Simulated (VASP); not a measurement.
# YbH3 (Fm-3m) in VASP: a series of runs

The runs below take YbH3 through relaxation of cell and atoms, with revPBE+D3(BJ), r2SCAN+rVV10.

All numbers are computed with VASP 6.6.1; they aren't measurements. Logs are shortened: lines on timing, memory, paths and dates and some standing lists are left out, and cuts for length are marked.

### Step 1. The cell of the first run

The structure is cubic, space group Fm-3m (No. 225). Conventional cell: a = 5.210 Å, b = 5.210 Å, c = 5.210 Å, α = 90.00°, β = 90.00°, γ = 90.00°. Yb (site symmetry m-3m) has 14 H at 2.26 to 2.60 Å within 3.0 Å. Within 3.0 Å of H (site symmetry -43m) lie 4 Yb at 2.26 Å and 10 H at 2.26 to 2.60 Å. Within 3.0 Å of H (site symmetry m-3m) lie 8 H at 2.26 Å and 6 Yb at 2.60 Å.

### Step 2. Relaxation of cell and atoms, revPBE+D3(BJ)

INCAR

```
PREC = Accurate ; ENCUT = 600
EDIFF = 1E-7 ; ISMEAR = 1
SIGMA = 0.15 ; LREAL = False
LASPH = True ; NELM = 200
ALGO = Normal ; ISIF = 3
LWAVE = False ; LCHARG = False
GGA = RE ; IVDW = 12
IBRION = 2 ; NSW = 80
EDIFFG = -0.05 ; GGA_COMPAT = False
NELMIN = 4 ; LMAXMIX = 6
```

KPOINTS

```
Automatic mesh
0
Gamma
  8 8 8
```

POSCAR

```
YbH3
1.0
    0.0000000000      2.6049700000      2.6049700000
    2.6049700000      0.0000000000      2.6049700000
    2.6049700000      2.6049700000      0.0000000000
Yb H
1 3
Direct
    0.0000000000      0.0000000000      0.0000000000
    0.7500000000      0.7500000000      0.7500000000
    0.2500000000      0.2500000000      0.2500000000
    0.5000000000      0.5000000000      0.5000000000
```

Potentials or basis: VASP PAW PBE potentials, release 64 (Yb, H).

Run with:

```console
$ cat potpaw_PBE.64/Yb/POTCAR potpaw_PBE.64/H/POTCAR > POTCAR
$ mpirun -np 1 vasp_std > vasp.out
```

OUTCAR:

```text
PREC = Accurate
   ENCUT = 600
   EDIFF = 1E-7
   ISMEAR = 1
   LREAL = False
   LASPH = True
   NELM = 200
   ISIF = 3
   GGA = RE
   IVDW = 12
   IBRION = 2
   NSW = 80
   EDIFFG = -0.05
   NELMIN = 4
 IVDW          = 12

 ion  position               nearest neighbor table
   1  0.000  0.000  0.000-   2 2.26   2 2.26   2 2.26   2 2.26   3 2.26   3 2.26   3 2.26   3 2.26

   2  0.750  0.750  0.750-   1 2.26   1 2.26   1 2.26   1 2.26
   3  0.250  0.250  0.250-   1 2.26   1 2.26   1 2.26   1 2.26
   4  0.500  0.500  0.500-

  LATTYP: Found a face centered cubic cell.
 ALAT       =     5.2099400000

  Lattice vectors:

 A1 = (   0.0000000000,   2.6049700000,   2.6049700000)
 A2 = (   2.6049700000,   0.0000000000,   2.6049700000)
 A3 = (   2.6049700000,   2.6049700000,   0.0000000000)

Analysis of symmetry for initial positions (statically):
=====================================================================
 Subroutine PRICEL returns:
 Original cell was already a primitive cell.

 Routine SETGRP: Setting up the symmetry group for a
 face centered cubic supercell.

 Subroutine GETGRP returns: Found 48 space group operations
 (whereof 48 operations were pure point group operations)
 out of a pool of 48 trial point group operations.

The static configuration has the point symmetry O_h .

Analysis of symmetry for dynamics (positions and initial velocities):
=====================================================================
 Subroutine PRICEL returns:
 Original cell was already a primitive cell.

 Routine SETGRP: Setting up the symmetry group for a
 face centered cubic supercell.

 Subroutine GETGRP returns: Found 48 space group operations
 (whereof 48 operations were pure point group operations)
 out of a pool of 48 trial point group operations.

The dynamic configuration has the point symmetry O_h .

 Subroutine INISYM returns: Found 48 space group operations
 (whereof 48 operations are pure point group operations),
 and found     1 'primitive' translations

----------------------------------------------------------------------------------------

                                     Primitive cell

  volume of cell :      35.3540

  direct lattice vectors                    reciprocal lattice vectors
     0.000000000  2.604970000  2.604970000    -0.191940790  0.191940790  0.191940790
     2.604970000  0.000000000  2.604970000     0.191940790 -0.191940790  0.191940790
     2.604970000  2.604970000  0.000000000     0.191940790  0.191940790 -0.191940790

  length of vectors
     3.683983904  3.683983904  3.683983904     0.332451201  0.332451201  0.332451201

  position of ions in fractional coordinates (direct lattice)
     0.000000000  0.000000000  0.000000000
     0.750000000  0.750000000  0.750000000
     0.250000000  0.250000000  0.250000000
     0.500000000  0.500000000  0.500000000

  ion indices of the primitive-cell ions
   primitive index   ion index
                 1           1
                 2           2
                 3           3
                 4           4

----------------------------------------------------------------------------------------

 KPOINTS: Automatic mesh

Automatic generation of k-mesh.
 Grid dimensions read from file:
 generate k-points for:    8    8    8

 Generating k-lattice:

  Cartesian coordinates                     Fractional coordinates (reciprocal lattice)
    -0.023992599  0.023992599  0.023992599     0.125000000  0.000000000  0.000000000
     0.023992599 -0.023992599  0.023992599     0.000000000  0.125000000  0.000000000
     0.023992599  0.023992599 -0.023992599     0.000000000  0.000000000  0.125000000

  Length of vectors
     0.041556400  0.041556400  0.041556400

  Shift w.r.t. Gamma in fractional coordinates (k-lattice)
     0.000000000  0.000000000  0.000000000

 Subroutine IBZKPT returns following result:
 ===========================================

 Found     29 irreducible k-points:

 Following reciprocal coordinates:
            Coordinates               Weight
  0.000000  0.000000  0.000000      1.000000
  0.125000  0.000000  0.000000      8.000000
  0.250000  0.000000  0.000000      8.000000
  0.375000  0.000000  0.000000      8.000000
  0.500000  0.000000  0.000000      4.000000
  0.125000  0.125000  0.000000      6.000000
[... 16 lines left out ...]
  0.500000  0.250000  0.125000     48.000000
 -0.375000  0.250000  0.125000     24.000000
 [... further k-points ...]
   k-points           NKPTS =     29   k-points in BZ     NKDIM =     29   number of bands    NBANDS=     17
   number of dos      NEDOS =    301   number of ions     NIONS =      4
   total plane-waves  NPLWV =  27000
   dimension x,y,z NGX =    30 NGY =   30 NGZ =   30
   dimension x,y,z NGXF=    60 NGYF=   60 NGZF=   60
   ions per type =               1   3
   NGX,Y,Z   is equivalent  to a cutoff of  13.54, 13.54, 13.54 a.u.
   NGXF,Y,Z  is equivalent  to a cutoff of  27.08, 27.08, 27.08 a.u.
 SYSTEM =  unknown system
   PREC   = accura    normal or accurate (medium, high low for compatibility)
   ISTART =      0    job   : 0-new  1-cont  2-samecut
   ICHARG =      2    charge: 1-file 2-atom 10-const
   ISPIN  =      1    spin polarized calculation?
   LNONCOLLINEAR =      F non collinear calculations
   LSORBIT =      F    spin-orbit coupling
   LASPH  =      T    aspherical Exc in radial PAW
   ENCUT  =  600.0 eV  44.10 Ry    6.64 a.u.   7.36  7.36  7.36*2*pi/ulx,y,z
   NELM   =    200;   NELMIN=  4; NELMDL= -5     # of ELM steps
   EDIFF  = 0.1E-06   stopping-criterion for ELM
   LREAL  =      F    real-space projection
   EDIFFG = -.5E-01   stopping-criterion for IOM
   NSW    =     80    number of steps for IOM
   IBRION =      2    ionic relax: 0-MD 1-quasi-New 2-CG
   NFREE  =      1    steps in history (QN), initial steepest desc. (CG)
   ISIF   =      3    stress and relaxation
   ISYM   =      2    0-nonsym 1-usesym 2-fastsym
   POTIM  = 0.5000    time-step for ionic-motion
   TEBEG  =    0.0;   TEEND  =   0.0 temperature during run
   PSTRESS=    0.0 pullay stress
   NELECT =      27.0000    total number of electrons
   NUPDOWN=      -1.0000    fix difference up-down
   EMIN   =  10.00;   EMAX   =-10.00  energy-range for DOS
   EFERMI =   0.00;   METHOD = LEGACY
   ISMEAR =     1;   SIGMA  =   0.15  broadening in eV -4-tet -1-fermi 0-gaus
   EFERMI_NEDOS =   21; number of points for ismear=-14 and -15
   IALGO  =     38    algorithm
   IMIX   =      4    mixing-type and parameters
     AMIX     =   0.40;   BMIX     =  1.00
     AMIX_MAG =   1.60;   BMIX_MAG =  1.00
  volume/ion in A,a.u.               =       8.84        59.65
  Fermi-wavevector in a.u.,A,eV,Ry     =   1.496408  2.827801 30.466669  2.239237
  Thomas-Fermi vector in A             =   2.608428
   LORBIT       =      0    0 simple, 1 ext, 2 COOP (PROOUT), +10 PAW based schemes
   GGA     = RE    functional components
   LHFCALC =     F    Hartree Fock is set to
   AEXX    =    0.0000 exact exchange contribution
   IVDW    =    12    specifies the selected vdW correction
   LEPSILON=     F    determine dielectric tensor
   LRPA    =     F    only Hartree local field effects (RPA)
 conjugate gradient relaxation of ions
 non-spin polarized calculation
 Methfessel and Paxton  Order N= 1 SIGMA  =   0.15
  energy-cutoff  :      600.00
  volume of cell :       35.35
 maximum number of plane-waves:      1243
 NGX is ok and might be reduce to    30

--------------------------------------- Ionic step        1  -------------------------------------------

 number of electron      26.9999996 magnetization

 Free energy of the ion-electron system (eV)
  ---------------------------------------------------
  ext. energy  EPLUGINS =         0.00000000
  ---------------------------------------------------
  free energy    TOTEN  =       -14.88647064 eV

  energy without entropy =      -14.92314282  energy(sigma->0) =      -14.89869470

 E-fermi :   1.4175     XC(G=0): -10.7511

 val. band max:        1.4120754137   @ k =   0.5000   0.2500   0.1250
 cond. band min:       1.4388831419   @ k =   0.2500   0.1250   0.0000
 fundamental gap:      0.0268077282
 Fermi energy:         1.4174690361

 k-point     1 :       0.0000    0.0000    0.0000
  band No.  band energies     occupation
      1     -49.6269      2.00000
      2     -21.6465      2.00000
      3     -21.6465      2.00000
      4     -21.6465      2.00000
      5      -6.9943      2.00000
      6       0.0706      2.00000
[... 9 lines left out ...]
     16       4.7180      0.00000
     17       4.7180      0.00000
[... 570 lines left out ...]
 POSITION                                       TOTAL-FORCE (eV/Angst)
 -----------------------------------------------------------------------------------
      0.00000      0.00000      0.00000        -0.000000      0.000000      0.000000
      3.75330      3.75330      3.75330        -0.000000     -0.000000      0.000000
      1.25110      1.25110      1.25110         0.000000     -0.000000     -0.000000
      2.50220      2.50220      2.50220        -0.000000      0.000000      0.000000
 -----------------------------------------------------------------------------------
    total drift:                                0.000000     -0.000000     -0.000000

  FREE ENERGIE OF THE ION-ELECTRON SYSTEM (eV)
  ---------------------------------------------------
  free  energy   TOTEN  =       -16.2994048845 eV

  energy  without entropy=      -16.3130794537  energy(sigma->0) =      -16.30396307

--------------------------------------- Ionic step        4  -------------------------------------------

 number of electron      26.9999997 magnetization

 Free energy of the ion-electron system (eV)
  ---------------------------------------------------
  ext. energy  EPLUGINS =         0.00000000
  ---------------------------------------------------
  free energy    TOTEN  =       -14.84509212 eV

  energy without entropy =      -14.85750166  energy(sigma->0) =      -14.84922863

 E-fermi :   2.1248     XC(G=0): -11.4253

 val. band max:        2.1168196544   @ k =   0.2500   0.1250   0.0000
 cond. band min:       2.1438012013   @ k =   0.3750   0.2500   0.0000
 fundamental gap:      0.0269815469
 Fermi energy:         2.1247590418

 k-point     1 :       0.0000    0.0000    0.0000
  band No.  band energies     occupation
      1     -48.8546      2.00000
      2     -20.7980      2.00000
      3     -20.7980      2.00000
      4     -20.7980      2.00000
      5      -7.0967      2.00000
      6       0.4956      2.00000
[... 9 lines left out ...]
     16       5.3045      0.00000
     17       5.3045      0.00000
[... 486 lines left out ...]
 POSITION                                       TOTAL-FORCE (eV/Angst)
 -----------------------------------------------------------------------------------
     -0.00000      2.49111      2.49111         0.000000      0.000000      0.000000
      3.73666      3.73666      3.73666         0.000000      0.000000      0.000000
      1.24555      1.24555      1.24555        -0.000000     -0.000000     -0.000000
      2.49111      2.49111      2.49111         0.000000      0.000000      0.000000
 -----------------------------------------------------------------------------------
    total drift:                                0.000000      0.000000      0.000000

  FREE ENERGIE OF THE ION-ELECTRON SYSTEM (eV)
  ---------------------------------------------------
  free  energy   TOTEN  =       -16.3009400835 eV

  energy  without entropy=      -16.3133496273  energy(sigma->0) =      -16.30507660

 reached required accuracy - stopping structural energy minimisation
```

Run time: 1.8 min. Hardware: 1 thread of AMD EPYC 9R45 (Zen 5), shared host; peak memory 0.18 GiB.

What came out:

```
Free energy                           : -16.3009 eV
Relaxed volume                        : 7.73 Å³/atom
Relaxed cell                          : a = 3.523 Å, b = 3.523 Å, c = 3.523 Å, α = 60.00°, β = 60.00°, γ = 60.00°
Space group after relaxing (to 0.1 Å) : Fm-3m (No. 225)
Energy gained by relaxing             : 36.5 meV/atom
Ionic steps                           : 4
Pressure after relaxing               : 0.2 GPa
Band gap on the k mesh                : zero (an odd number of electrons rules out a gap without spin polarisation)
Dispersion energy per atom            : -0.364 eV
```

The path:
| step | energy change (eV) | largest force (eV/Å) | pressure (GPa) | volume (Å³) |
| --- | --- | --- | --- | --- |
| 1 | 0.0000 | 0.0000 | -9.52 | 35.35 |
| 2 | -0.1183 | 0.0000 | -4.48 | 32.74 |
| 3 | -0.1445 | 0.0000 | -1.08 | 31.33 |
| 4 | -0.1461 | 0.0000 | 0.18 | 30.92 |

Final structure:
```
CELL_PARAMETERS angstrom
0.00000 2.49111 2.49111
2.49111 0.00000 2.49111
2.49111 2.49111 0.00000
ATOMIC_POSITIONS crystal
Yb 0.00000 0.00000 0.00000
H 0.75000 0.75000 0.75000
H 0.25000 0.25000 0.25000
H 0.50000 0.50000 0.50000
```

Levels at points of the mesh, in eV from the Fermi level:
```csv
k point,band 9,band 10,band 11,band 12,band 13,band 14,band 15,band 16,band 17
"(0.00, 0.00, 0.00)",-0.44,-0.30,-0.30,-0.30,1.52,2.92,3.18,3.18,3.18
"(0.50, 0.00, 0.00)",-0.43,-0.33,-0.33,-0.30,-0.29,1.48,2.89,2.89,7.99
"(0.50, 0.50, 0.00)",-0.42,-0.41,-0.35,-0.35,-0.33,-0.19,7.68,7.68,8.23
```

Caveat: the PAW data sets were made with another functional, which shifts forces and pressure a little; spin-orbit coupling is left out, which moves the levels of the heavy elements; an odd number of electrons without spin polarisation forces a metal; a magnetic or distorted state may lie lower. Spin polarisation is off, so any magnetic state and its effect on volume and gap are missing.

### Step 3. Relaxation of cell and atoms, r2SCAN+rVV10

POSCAR is that of step 2.

INCAR.step1

```
PREC     = Accurate       # precision mode
ENCUT    = 800            # plane-wave cutoff, eV
ISMEAR   = 1              # smearing method
SIGMA    = 0.15           # smearing width, eV
LREAL    = F              # projectors in reciprocal space
LASPH    = T              # aspherical terms in the spheres
NELM     = 200            # most SCF steps
GGA      = PE             # functional
ALGO     = Normal         # electronic algorithm
EDIFF    = 1E-5           # SCF threshold, eV
LWAVE    = T              # write WAVECAR
LCHARG   = F              # write CHGCAR
GGA_COMPAT= F            
IBRION   = 2              # ionic algorithm
ISIF     = 3              # what is computed and relaxed
EDIFFG   = -0.005         # ionic threshold
NELMIN   = 4            
NSW      = 100            # ionic steps
LMAXMIX  = 6              # l up to which the mixer works
```

INCAR.step2

```
PREC     = Accurate       # precision mode
ENCUT    = 800            # plane-wave cutoff, eV
EDIFF    = 1E-7           # SCF threshold, eV
ISMEAR   = 1              # smearing method
SIGMA    = 0.15           # smearing width, eV
LREAL    = F              # projectors in reciprocal space
LASPH    = T              # aspherical terms in the spheres
NELM     = 200            # most SCF steps
ALGO     = Normal         # electronic algorithm
ISIF     = 3              # what is computed and relaxed
LWAVE    = F              # write WAVECAR
LCHARG   = F              # write CHGCAR
METAGGA  = R2SCAN         # meta-GGA
LMIXTAU  = T            
LUSE_VDW = T            
IVDW_NL  = 2            
BPARAM   = 11.95        
CPARAM   = 0.0093       
IBRION   = 2              # ionic algorithm
NSW      = 80             # ionic steps
EDIFFG   = -0.05          # ionic threshold
ISTART   = 1            
GGA_COMPAT= F            
NELMIN   = 4            
LMAXMIX  = 6              # l up to which the mixer works
```

KPOINTS

```
regular mesh
0
Gamma
  8 8 8
```

Potentials or basis: VASP PAW PBE potentials, release 64 (Yb, H).

Run with:

```console
$ cat potpaw_PBE.64/Yb/POTCAR potpaw_PBE.64/H/POTCAR > POTCAR
$ cp INCAR.step1 INCAR
$ mpirun -np 1 vasp_std > vasp.out
$ cp INCAR.step2 INCAR
$ mpirun -np 1 vasp_std > vasp.out
```

Run time: 24 min. Hardware: 1 thread of AMD EPYC 9R45 (Zen 5), shared host; peak memory 0.4 GiB.

It converged, with:

```yaml
Free_energy: -47.1742 eV
Relaxed_volume: 7.98 Å³/atom
Relaxed_cell: a = 3.560 Å, b = 3.560 Å, c = 3.560 Å, α = 60.00°, β = 60.00°, γ = 60.00°
Space_group_after_relaxing_to_0.1_Å: Fm-3m (No. 225)
Energy_gained_by_relaxing: 22.7 meV/atom
Ionic_steps: 4
Pressure_after_relaxing: 0.0 GPa
Band_gap_on_the_k_mesh: zero (an odd number of electrons rules out a gap without spin polarisation)
```

The path:
```
step  energy change (eV)  largest force (eV/Å)  pressure (GPa)  volume (Å³)
   1              0.0000                0.0000           -7.89        35.35
   2             -0.0776                0.0000           -3.65        33.17
   3             -0.0860                0.0000            2.18        31.21
   4             -0.0909                0.0000           -0.02        31.90
```

Final structure:
```
Yb H
1.0
     0.00000    2.51732    2.51732
     2.51732    0.00000    2.51732
     2.51732    2.51732    0.00000
Yb H
1 3
Direct
  0.00000 0.00000 0.00000
  0.75000 0.75000 0.75000
  0.25000 0.25000 0.25000
  0.50000 0.50000 0.50000
```

Levels at points of the mesh, in eV from the Fermi level:
```tsv
k point	band 10	band 11	band 12	band 13	band 14	band 15	band 16	band 17
(0.00, 0.00, 0.00)	-0.41	-0.41	-0.41	1.41	2.91	3.40	3.40	3.40
(0.50, 0.00, 0.00)	-0.40	-0.34	-0.34	-0.28	1.39	3.13	3.13	8.12
(0.50, 0.50, 0.00)	-0.51	-0.35	-0.35	-0.30	-0.21	7.84	7.84	8.39
```

Caveat: the PAW data sets were made with another functional, which shifts forces and pressure a little; spin-orbit coupling is left out, which moves the levels of the heavy elements; an odd number of electrons without spin polarisation forces a metal; a magnetic or distorted state may lie lower.

The gap in the log of VASP goes by the Fermi energy; the results here count the filled bands.